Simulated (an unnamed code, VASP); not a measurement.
# Na6S: VASP beside the unnamed code

INCAR

```
  PREC = Accurate
  ENCUT = 600
  EDIFF = 1E-7
  ISMEAR = 0
  SIGMA = 0.1
  LREAL = F
  LASPH = T
  NELM = 80
  ALGO = Normal
  ISIF = 3
  LWAVE = F
  LCHARG = F
  GGA = PE
  IBRION = 2
  NSW = 90
  EDIFFG = -0.04
```

KPOINTS

```
Automatic mesh
0
Gamma
  4 4 4
```

File POSCAR:

```
Na6S
1.0
   -3.6547664700      3.6547664700      3.6547664700
    3.6547664700     -3.6547664700      3.6547664700
    3.6547664700      3.6547664700     -3.6547664700
Na S
6 1
Direct
    0.7106712500      0.7106712500      0.0000000000
    0.2893287500      0.2893287500      0.0000000000
    0.0000000000      0.2893287500      0.2893287500
    0.0000000000      0.7106712500      0.7106712500
    0.7106712500      0.0000000000      0.7106712500
    0.2893287500      0.0000000000      0.2893287500
    0.0000000000      0.0000000000      0.0000000000
```

Input for the unnamed code:

```yaml
crystal:
  lattice:
    - [-3.65476647, 3.65476647, 3.65476647]
    - [3.65476647, -3.65476647, 3.65476647]
    - [3.65476647, 3.65476647, -3.65476647]
  atoms:
    - { symbol: Na, position: [0.71067125, 0.71067125, 0.0] }
    - { symbol: Na, position: [0.28932875, 0.28932875, 0.0] }
    - { symbol: Na, position: [0.0, 0.28932875, 0.28932875] }
    - { symbol: Na, position: [0.0, 0.71067125, 0.71067125] }
    - { symbol: Na, position: [0.71067125, 0.0, 0.71067125] }
    - { symbol: Na, position: [0.28932875, 0.0, 0.28932875] }
    - { symbol: S, position: [0.0, 0.0, 0.0] }
basis:
  ecutwfc: 420
kpoints:
  mp_grid: { grid: [4, 4, 4] }
hamiltonian:
  xc: pbe
scf:
  occupations: { method: gaussian, width: 0.1 }
  lower_state_search: "off"
output:
  forces: true
  stress: true
  eigenvalues: true
relax:
  adjacent_minimum: "off"
  f_tol: 0.04
  max_steps: 70
  cell: { stress_tol: 0.4 }
```

Change from the starting cell: species swapped into the MoF6 type (Im-3m, No. 229).

Alike in both runs: task relaxation of cell and atoms; functional PBE; k mesh 4 × 4 × 4; occupations gaussian, width 0.1 eV; no spin polarisation.

|  | VASP | unnamed code |
| --- | --- | --- |
| version | VASP 6.6.1 | unnamed code |
| potentials or method | VASP PAW PBE potentials, release 64 (Na_pv, S) | scalar-relativistic, plane waves, PAW |
| plane-wave cutoff (eV) | 600 | 420 |
| valence electrons in the cell | 48 | 60 |

The unnamed code gave:

* gap on the k mesh at the Fermi level, each at its own relaxed structure (eV): none
* relaxed volume (Å³/atom): 42.30
* relaxed length of the cell vector where the two differ most in proportion (Å): 7.272

**Question.** What did VASP give for the same quantities?

**Answer.** gap on the k mesh at the Fermi level, each at its own relaxed structure (eV): none; relaxed volume (Å³/atom): 43.35; relaxed length of the cell vector where the two differ most in proportion (Å): 7.332.

A gap of «none» marks a metal or a gap that the smearing closes. VASP's potentials hold 48 valence electrons a cell and the unnamed code's 60, so a difference there can come from the potentials and not from the codes.

Noted on VASP's run: the volume moved by over 15 %.

Cost of the runs:

|  | VASP | unnamed code |
| --- | --- | --- |
| wall time | not given | 31 s |
| run on | 1 core | 1 thread |
| processor | Intel Xeon 8259CL | Arm Neoverse V1 |
| launch command | `mpirun -np 1 vasp_std > vasp.out` | `dft run input.yaml --threads 1 --pin off --max-ram 2048MiB --backend cpu --events-out ev --progress --plain --runs-dir out` |

Each time is that of a single run on a shared host, so it is rough. The unnamed code's time covers its whole relaxation, of 9 steps. The unnamed code was a development build.
